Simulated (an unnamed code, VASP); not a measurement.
**LiBBr4 in VASP and in the unnamed code**

```xyz
6
Lattice="4.3729 0.0000 0.0000 -2.1864 3.7870 0.0000 0.0000 0.0000 12.4601" Properties=species:S:1:pos:R:3 pbc="T T T"
Li    2.1864    1.2623    6.2300
B     0.0000    0.0000    0.0000
Br    2.1864    1.2623    2.5276
Br    2.1864    1.2623    9.9325
Br    2.1864    1.2623    0.0000
Br    0.0000    2.5247    6.2300
```

Alike in both runs: task relaxation of cell and atoms; functional PBE; k mesh 6 × 6 × 4; occupations gaussian, width 0.02 eV; no spin polarisation.

|  | VASP | unnamed code |
| --- | --- | --- |
| version | VASP 6.6.1 | unnamed code |
| potentials or method | VASP PAW PBE potentials, release 64 (Li_sv, B, Br) | scalar-relativistic, plane waves, PAW |
| plane-wave cutoff (eV) | 600 | 420 |
| valence electrons in the cell | 34 | 34 |

|  | VASP | unnamed code | unnamed code less VASP |
| --- | --- | --- | --- |
| gap on the k mesh at the Fermi level, each at its own relaxed structure (eV) | 1.29 | 1.31 | +0.023 |
| relaxed volume (Å³/atom) | 34.42 | 35.51 | +1.089 |
| relaxed length of the cell vector where the two differ most in proportion (Å) | 12.472 | 12.871 | +0.3993 |

Noted on VASP's run: the cutoff is under 1.25 times that of the potentials, so the pressure is a little rough.

How long it took:

- unnamed code: 22 s of wall time on 1 thread of an AMD EPYC 9R45 (Zen 5), started by `dft run input.yaml --threads 1 --pin off --max-ram 2560MiB --backend cpu --events-out ev --progress --plain --runs-dir out`.

Each run was timed once on a host shared with other jobs, which can slow it. The unnamed code's time covers its whole relaxation, of 6 steps. The unnamed code was a development build.
